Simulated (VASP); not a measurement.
# SiO2 (I-42d) in VASP: settings compared, part 2 of 2

VASP 6.6.1. The steps go on from the part before.

### 3 Single point, BLYP

This run uses another cell than the first one, of 14.96 Å³/atom.

The input, INCAR:

```
PREC = Accurate
ENCUT = 600
EDIFF = 1E-6
ISMEAR = -1
SIGMA = 0.05
LREAL = False
LASPH = True
NELM = 120
ALGO = Normal
ISIF = 2
LWAVE = False
LCHARG = True
GGA = B5
ALDAX = 1.0
AGGAX = 1.0
AGGAC = 1.0
ALDAC = 0.0
LELF = True
LVHAR = True
NBANDS = 25
GGA_COMPAT = False
```

The input, KPOINTS:

```
Automatic mesh
0
Gamma
  8 8 8
```

The input, POSCAR:

```
SiO2
1.0
   -2.4772904627      2.4772904627      3.6556712422
    2.4772904627     -2.4772904627      3.6556712422
    2.4772904627      2.4772904627     -3.6556712422
Si O
2 4
Direct
    0.7500000000      0.2500000000      0.5000000000
    0.0000000000      0.0000000000      0.0000000000
    0.8750000000      0.0282138700      0.6532138700
    0.7782138700      0.1250000000      0.1532138700
    0.9717861300      0.6250000000      0.8467861300
    0.3750000000      0.2217861300      0.3467861300
```

Potentials or basis: VASP PAW PBE potentials, release 64 (Si, O).

Run with:

```bash
$ cat potpaw_PBE.64/Si/POTCAR potpaw_PBE.64/O/POTCAR > POTCAR
$ mpirun -np 1 vasp_std > vasp.out
```

OUTCAR:

```text
PREC = Accurate
   ENCUT = 600
   EDIFF = 1E-6
   ISMEAR = -1
   LREAL = False
   LASPH = True
   NELM = 120
   ISIF = 2
   GGA = B5

 ion  position               nearest neighbor table
   1  0.750  0.250  0.500-   4 1.61   5 1.61   6 1.61   3 1.61   2 3.08   2 3.08   2 3.08   2 3.08

   2  0.000  0.000  0.000-   3 1.61   5 1.61   6 1.61   4 1.61   1 3.08   1 3.08   1 3.08   1 3.08

   3  0.875  0.028  0.653-   2 1.61   1 1.61
   4  0.778  0.125  0.153-   1 1.61   2 1.61
   5  0.972  0.625  0.847-   1 1.61   2 1.61
   6  0.375  0.222  0.347-   1 1.61   2 1.61

  LATTYP: Found a body centered tetragonal cell.
 ALAT       =     4.9545809254
 C/A-ratio  =     1.4756732395

  Lattice vectors:

 A1 = (  -2.4772904627,   2.4772904627,   3.6556712422)
 A2 = (   2.4772904627,  -2.4772904627,   3.6556712422)
 A3 = (   2.4772904627,   2.4772904627,  -3.6556712422)

Analysis of symmetry for initial positions (statically):
=====================================================================
 Subroutine PRICEL returns:
[... 183 lines left out ...]
 cond. band min:       5.7606526103   @ k =   0.0000   0.0000   0.0000
 fundamental gap:      5.9426582150
 Fermi energy:         0.9651568465

 k-point     1 :       0.0000    0.0000    0.0000
  band No.  band energies     occupation
      1     -19.3082      2.00000
      2     -17.2343      2.00000
      3     -17.2343      2.00000
      4     -17.1760      2.00000
      5      -9.3568      2.00000
      6      -5.6837      2.00000
[... 661 lines left out ...]
     24      12.9295      0.00000
     25      13.5401      0.00000

 [... further k-points ...]

------------------------ aborting loop because EDIFF is reached ----------------------------------------

  FORCE on cell =-STRESS in cart. coord.  units (eV):
  Direction    XX          YY          ZZ          XY          YZ          ZX
  --------------------------------------------------------------------------------------
  -------------------------------------------------------------------------------------
  Total        3.4543193      3.4543193      3.4241670      0.0000000     -0.0000000      0.0000000
  in kB       61.6725740     61.6725740     61.1342432      0.0000000     -0.0000000      0.0000000
  external PRESSURE =      61.4931304 kB  Pullay stress =       0.0000000 kB

 VOLUME and BASIS-vectors are now :
 -----------------------------------------------------------------------------
  energy-cutoff  :      600.00
  volume of cell :       89.74
      direct lattice vectors                 reciprocal lattice vectors
    -2.477290463  2.477290463  3.655671242     0.000000000  0.201833417  0.136773787
     2.477290463 -2.477290463  3.655671242     0.201833417  0.000000000  0.136773787
     2.477290463  2.477290463 -3.655671242     0.201833417  0.201833417  0.000000000

 POSITION                                       TOTAL-FORCE (eV/Angst)
 -----------------------------------------------------------------------------------
      0.00000      2.47729      1.82784        -0.000000     -0.000000      0.000000
      0.00000      0.00000      0.00000        -0.000000     -0.000000     -0.000000
     -0.47953      3.71594      0.91392        -0.320730     -0.000000     -0.000000
     -1.23865      1.99776      2.74175        -0.000000     -0.320730     -0.000000
      1.23865      2.95683      2.74175        -0.000000      0.320730      0.000000
      0.47953      1.23865      0.91392         0.320730     -0.000000      0.000000
 -----------------------------------------------------------------------------------
    total drift:                                0.000002      0.000002      0.000001

  FREE ENERGIE OF THE ION-ELECTRON SYSTEM (eV)
  ---------------------------------------------------
  free  energy   TOTEN  =       -45.6559875703 eV

  energy  without entropy=      -45.6559875702  energy(sigma->0) =      -45.65598757
```

OSZICAR:

```text
N       E                     dE             d eps       ncg     rms          rms(c)
DAV:   1     0.196252123959E+03    0.19625E+03   -0.17393E+04  2950   0.128E+03
DAV:   2    -0.395934165403E+02   -0.23585E+03   -0.22413E+03  3924   0.289E+02
DAV:   3    -0.531342173982E+02   -0.13541E+02   -0.13480E+02  3944   0.709E+01
DAV:   4    -0.532734454643E+02   -0.13923E+00   -0.13915E+00  3564   0.816E+00
DAV:   5    -0.532751746567E+02   -0.17292E-02   -0.17288E-02  3940   0.900E-01    0.204E+01
DAV:   6    -0.456716645423E+02    0.76035E+01   -0.24512E+01  3513   0.315E+01    0.930E+00
DAV:   7    -0.456858681177E+02   -0.14204E-01   -0.87045E-01  3914   0.497E+00    0.344E+00
DAV:   8    -0.456589640111E+02    0.26904E-01   -0.48933E-02  3792   0.177E+00    0.141E+00
DAV:   9    -0.456556509706E+02    0.33130E-02   -0.24003E-02  3867   0.111E+00    0.137E-01
DAV:  10    -0.456560080924E+02   -0.35712E-03   -0.11329E-03  3428   0.217E-01    0.613E-02
DAV:  11    -0.456559867477E+02    0.21345E-04   -0.18527E-04  3818   0.102E-01    0.171E-02
DAV:  12    -0.456559875703E+02   -0.82257E-06   -0.57511E-06  3797   0.166E-02
   1 F= -.45655988E+02 E0= -.45655988E+02  d E =-.199863E-10
```

stdout:

```text
POSCAR found type information on POSCAR SiO
 POSCAR found :  2 types and       6 ions
 scaLAPACK will be used
 -----------------------------------------------------------------------------
|                                                                             |
|                                                                             |
|     You enforced a specific xc type in the INCAR file but a different       |
|     I HOPE YOU KNOW WHAT YOU ARE DOING!                                     |
|                                                                             |
 -----------------------------------------------------------------------------

 LDA part: xc-table for (Slater(with rela. corr.)+VWN5), standard interpolation
 POSCAR, INCAR and KPOINTS ok, starting setup
 FFT: planning ... GRIDC
 FFT: planning ... GRID_SOFT
 FFT: planning ... GRID
 WAVECAR not read
 entering main loop
```

Wall time 4 min (1 thread of Oxide Virtual Turin-like, shared host); peak memory 0.27 GiB.

What came out:

```yaml
Free_energy: -45.6560 eV
Pressure: 6.1 GPa
Largest_force: 0.321 eV/Å
Band_gap_on_the_k_mesh: 5.94 eV
```

Forces in eV/Å, atoms in the order of the input:
```
Si   0.000  0.000  0.000
Si   0.000  0.000  0.000
O   -0.321  0.000  0.000
O    0.000 -0.321  0.000
O    0.000  0.321  0.000
O    0.321  0.000  0.000
```

Caveat: the cell stands under pressure; the PAW data sets were made with another functional, which shifts forces and pressure a little. A k mesh can miss the band edges.

### 4 Relaxation of cell and atoms, PBE+D3(BJ)

This run uses another cell than the first one, of 14.96 Å³/atom.

The input, INCAR:

```
PREC = Accurate ; ENCUT = 600
EDIFF = 1E-7 ; ISMEAR = -1
SIGMA = 0.05 ; LREAL = False
LASPH = True ; NELM = 120
ALGO = Normal ; ISIF = 3
LWAVE = False ; LCHARG = False
GGA = PE ; IVDW = 12
IBRION = 2 ; NSW = 60
EDIFFG = -0.01 ; GGA_COMPAT = False
NELMIN = 4
```

KPOINTS is that of step 3.

POSCAR is that of step 3.

Potentials or basis: VASP PAW PBE potentials, release 64 (Si, O).

Run with:

```bash
$ cat potpaw_PBE.64/Si/POTCAR potpaw_PBE.64/O/POTCAR > POTCAR
$ mpirun -np 1 vasp_std > vasp.out
```

OUTCAR:

```text
PREC = Accurate
   ENCUT = 600
   EDIFF = 1E-7
   ISMEAR = -1
   LREAL = False
   LASPH = True
   NELM = 120
   ISIF = 3
   GGA = PE
   IVDW = 12
   IBRION = 2
   NSW = 60
   EDIFFG = -0.01
   NELMIN = 4
 IVDW          = 12

 ion  position               nearest neighbor table
   1  0.750  0.250  0.500-   4 1.61   5 1.61   6 1.61   3 1.61   2 3.08   2 3.08   2 3.08   2 3.08

   2  0.000  0.000  0.000-   3 1.61   5 1.61   6 1.61   4 1.61   1 3.08   1 3.08   1 3.08   1 3.08

   3  0.875  0.028  0.653-   2 1.61   1 1.61
   4  0.778  0.125  0.153-   1 1.61   2 1.61
   5  0.972  0.625  0.847-   1 1.61   2 1.61
   6  0.375  0.222  0.347-   1 1.61   2 1.61

  LATTYP: Found a body centered tetragonal cell.
 ALAT       =     4.9545809254
 C/A-ratio  =     1.4756732395

  Lattice vectors:

 A1 = (  -2.4772904627,   2.4772904627,   3.6556712422)
 A2 = (   2.4772904627,  -2.4772904627,   3.6556712422)
 A3 = (   2.4772904627,   2.4772904627,  -3.6556712422)

Analysis of symmetry for initial positions (statically):
=====================================================================
 Subroutine PRICEL returns:
 Original cell was already a primitive cell.

[... 172 lines left out ...]

 Free energy of the ion-electron system (eV)
  ---------------------------------------------------
  ext. energy  EPLUGINS =         0.00000000
  ---------------------------------------------------
  free energy    TOTEN  =       -47.46686251 eV

  energy without entropy =      -47.46686251  energy(sigma->0) =      -47.46686251

------------------------ aborting loop because EDIFF is reached ----------------------------------------

 Edisp (eV)   -0.68945

 E8    (eV) :    -0.2286
[... 117 lines left out ...]
  FREE ENERGIE OF THE ION-ELECTRON SYSTEM (eV)
  ---------------------------------------------------
  free  energy   TOTEN  =       -48.1728695653 eV

  energy  without entropy=      -48.1728695653  energy(sigma->0) =      -48.17286957

[... ionic steps 4 to 12 ...]

--------------------------------------- Ionic step       13  -------------------------------------------

 number of electron      32.0000008 magnetization

------------------------ aborting loop because EDIFF is reached ----------------------------------------
[... 83 lines left out ...]
--------------------------------------- Ionic step       15  -------------------------------------------

 number of electron      32.0000008 magnetization

 Free energy of the ion-electron system (eV)
  ---------------------------------------------------
  ext. energy  EPLUGINS =         0.00000000
  ---------------------------------------------------
  free energy    TOTEN  =       -47.47702401 eV

  energy without entropy =      -47.47702401  energy(sigma->0) =      -47.47702401

 E-fermi :   0.7947     XC(G=0):  -8.3239

 val. band max:       -0.3753132034   @ k =   0.0000   0.0000   0.0000
 cond. band min:       5.5524329772   @ k =   0.0000   0.0000   0.0000
 fundamental gap:      5.9277461806
 Fermi energy:         0.7946516595

 k-point     1 :       0.0000    0.0000    0.0000
  band No.  band energies     occupation
      1     -19.4397      2.00000
      2     -17.3888      2.00000
      3     -17.3888      2.00000
      4     -17.3235      2.00000
      5      -9.2892      2.00000
      6      -5.7146      2.00000
[... 541 lines left out ...]
     19       9.4962      0.00000
     20       9.5585      0.00000

 [... further k-points ...]

------------------------ aborting loop because EDIFF is reached ----------------------------------------

 Edisp (eV)   -0.70688

 E8    (eV) :    -0.2348
[... 29 lines left out ...]
  FREE ENERGIE OF THE ION-ELECTRON SYSTEM (eV)
  ---------------------------------------------------
  free  energy   TOTEN  =       -48.1839009879 eV

  energy  without entropy=      -48.1839009879  energy(sigma->0) =      -48.18390099

 reached required accuracy - stopping structural energy minimisation
```

OSZICAR:

```text
N       E                     dE             d eps       ncg     rms          rms(c)
DAV:   1     0.228328344997E+03    0.22833E+03   -0.17891E+04  2368   0.160E+03
[... 136 lines left out ...]
  14 F= -.48183869E+02 E0= -.48183869E+02  d E =-.630033E-04
       N       E                     dE             d eps       ncg     rms          rms(c)
DAV:   1    -0.474771396815E+02    0.48955E-03   -0.35055E-03  2644   0.531E-01    0.874E-02
DAV:   2    -0.474770285217E+02    0.11116E-03   -0.41826E-04  2736   0.155E-01    0.200E-02
DAV:   3    -0.474770250467E+02    0.34749E-05   -0.18491E-05  2828   0.291E-02    0.101E-02
DAV:   4    -0.474770239428E+02    0.11039E-05   -0.32958E-06  2720   0.141E-02    0.262E-03
DAV:   5    -0.474770240099E+02   -0.67146E-07   -0.42750E-07  2484   0.491E-03
  15 F= -.48183901E+02 E0= -.48183901E+02  d E =-.949744E-04
```

CONTCAR:

```text
SiO2
   1.00000000000000
    -2.4460962337620269    2.4460962337620269    3.6754939057974294
     2.4460962337620269   -2.4460962337620269    3.6754939057974294
     2.4460962337620269    2.4460962337620269   -3.6754939057974294
  Si              O
     2     4
Direct
     0.7500000000000000    0.2500000000000000    0.5000000000000000
     1.0000000000000000    0.0000000000000000    0.0000000000000000
     0.8750000000000000    0.0127457359341262    0.6377457359341263
     0.7627457359341263    0.1250000000000000    0.1377457359341262
     0.9872542640658737    0.6250000000000000    0.8622542640658737
     0.3750000000000000    0.2372542640658738    0.3622542640658738

  0.00000000E+00  0.00000000E+00  0.00000000E+00
  0.00000000E+00  0.00000000E+00  0.00000000E+00
  0.00000000E+00  0.00000000E+00  0.00000000E+00
  0.00000000E+00  0.00000000E+00  0.00000000E+00
  0.00000000E+00  0.00000000E+00  0.00000000E+00
  0.00000000E+00  0.00000000E+00  0.00000000E+00
```

It took 18 min on 1 thread of Oxide Virtual Turin-like, shared host; peak memory 0.27 GiB.

Results:

```yaml
Free_energy: -48.1839 eV
Relaxed_volume: 14.66 Å³/atom
Relaxed_cell: a = 5.047 Å, b = 5.047 Å, c = 5.047 Å, α = 122.02°, β = 122.02°, γ = 86.53°
Space_group_after_relaxing_to_0.1_Å: I-42d (No. 122)
Energy_gained_by_relaxing: 4.6 meV/atom
Ionic_steps: 15
Pressure_after_relaxing: 0.0 GPa
Largest_force_after_relaxing: 0.007 eV/Å
Band_gap_on_the_k_mesh: 5.93 eV
Dispersion_energy_per_atom: -0.118 eV
```

Forces in eV/Å, atoms in the order of the input:
```
Si   0.000  0.000  0.000
Si   0.000  0.000  0.000
O   -0.007  0.000  0.000
O    0.000 -0.007  0.000
O    0.000  0.007  0.000
O    0.007  0.000  0.000
```

Stress tensor (GPa, compression positive):
```
 0.00  0.00  0.00
 0.00  0.00  0.00
 0.00  0.00 -0.08
```

Step by step:
| step | energy change (eV) | largest force (eV/Å) | pressure (GPa) | volume (Å³) |
| --- | --- | --- | --- | --- |
| 1 | 0.0000 | 0.2700 | 2.96 | 89.74 |
| 2 | 0.0150 | 0.2258 | -4.09 | 93.38 |
| 3 | -0.0166 | 0.0565 | -0.15 | 91.24 |
| 4 | -0.0166 | 0.0608 | -0.09 | 91.21 |
| 5 | -0.0172 | 0.0586 | -0.09 | 91.10 |
| 6 | -0.0191 | 0.0528 | -0.08 | 90.76 |
| 7 | -0.0222 | 0.0371 | -0.09 | 90.08 |
| 8 | -0.0256 | 0.0034 | -0.18 | 88.74 |
| 9 | -0.0258 | 0.0675 | 0.79 | 87.96 |
| 10 | -0.0262 | 0.0350 | 0.36 | 88.31 |
| 11 | -0.0267 | 0.0332 | 0.32 | 88.21 |
| 12 | -0.0274 | 0.0271 | 0.23 | 87.94 |
| 13 | -0.0275 | 0.0250 | 0.21 | 87.85 |
| 14 | -0.0276 | 0.0038 | -0.16 | 88.04 |
| 15 | -0.0276 | 0.0071 | -0.03 | 87.97 |

Final structure:
```yaml
crystal:
  lattice:
    - [-2.44610, 2.44610, 3.67549]
    - [2.44610, -2.44610, 3.67549]
    - [2.44610, 2.44610, -3.67549]
  atoms:
    - { symbol: Si, position: [0.75000, 0.25000, 0.50000] }
    - { symbol: Si, position: [0.00000, 0.00000, 0.00000] }
    - { symbol: O, position: [0.87500, 0.01275, 0.63775] }
    - { symbol: O, position: [0.76275, 0.12500, 0.13775] }
    - { symbol: O, position: [0.98725, 0.62500, 0.86225] }
    - { symbol: O, position: [0.37500, 0.23725, 0.36225] }
```

A k mesh can miss the band edges.

### 5 Single point, PBE

This run uses another cell than the first one, of 14.96 Å³/atom.

The input, INCAR:

```
ALGO = Normal
EDIFF = 1E-6
ENCUT = 600
GGA = PE
GGA_COMPAT = False
ISIF = 2
ISMEAR = -1
LASPH = True
LCHARG = False
LREAL = False
LWAVE = False
NBANDS = 25
NELM = 120
PREC = Accurate
SIGMA = 0.05
```

The input, KPOINTS:

```
k-points
0
Gamma
  13 13 13
```

POSCAR is that of step 4.

Run with:

```bash
$ cat potpaw_PBE.64/Si/POTCAR potpaw_PBE.64/O/POTCAR > POTCAR
$ mpirun -np 1 vasp_std > vasp.out
```

Run time: 9.1 min. Hardware: 1 thread of Oxide Virtual Turin-like, shared host; peak memory 0.49 GiB.

Results (log left out):

- Free energy: -47.4669 eV
- Pressure: 4.3 GPa
- Largest force: 0.264 eV/Å
- Band gap on the k mesh: 5.93 eV

Forces in eV/Å, atoms in the order of the input:
```
Si   0.000  0.000  0.000
Si   0.000  0.000  0.000
O   -0.264  0.000  0.000
O    0.000 -0.264  0.000
O    0.000  0.264  0.000
O    0.264  0.000  0.000
```

Stress tensor (GPa, compression positive):
```
4.36 0.00 0.00
0.00 4.36 0.00
0.00 0.00 4.28
```

Levels at points of the mesh, in eV from the valence-band top:
```csv
k point,band 13,band 14,band 15,band 16,band 17,band 18,band 19,band 20
"(0.00, 0.00, 0.00)",-1.55,-0.69,0.00,0.00,5.93,8.84,10.66,10.66
```

Caveat: the cell stands under pressure. A k mesh can miss the band edges.

### 6 The runs side by side

```tsv
task	level	cell	k mesh	gap on the mesh (eV)	pressure (GPa)	largest force (eV/Å)
single point	PBE+D3(BJ)	a = 5.045 Å, angles 121.9, 121.9, 86.7°, 6 atoms, atomic positions A	8 × 8 × 8	5.92	-0.1	-
single point	BLYP	a = 5.063 Å, angles 121.4, 121.4, 87.6°, 6 atoms, atomic positions B	8 × 8 × 8	5.94	6.1	0.32
relaxation of cell and atoms	PBE+D3(BJ)	relaxed from a = 5.063 Å, angles 121.4, 121.4, 87.6°, 6 atoms, atomic positions B	8 × 8 × 8	5.93	0.0	0.01
single point	PBE	a = 5.063 Å, angles 121.4, 121.4, 87.6°, 6 atoms, atomic positions B	13 × 13 × 13	5.93	4.3	0.26
```

Alike in all rows: potentials or basis VASP PAW PBE potentials, release 64 (Si, O); no spin polarisation; cutoff (eV) 600; smearing fermi-dirac 0.05 eV.

Caveats: the cell stands under pressure (at least some runs); the PAW data sets were made with another functional, which shifts forces and pressure a little (at least some runs).

Absolute energies hang on the potentials; compare differences alone.
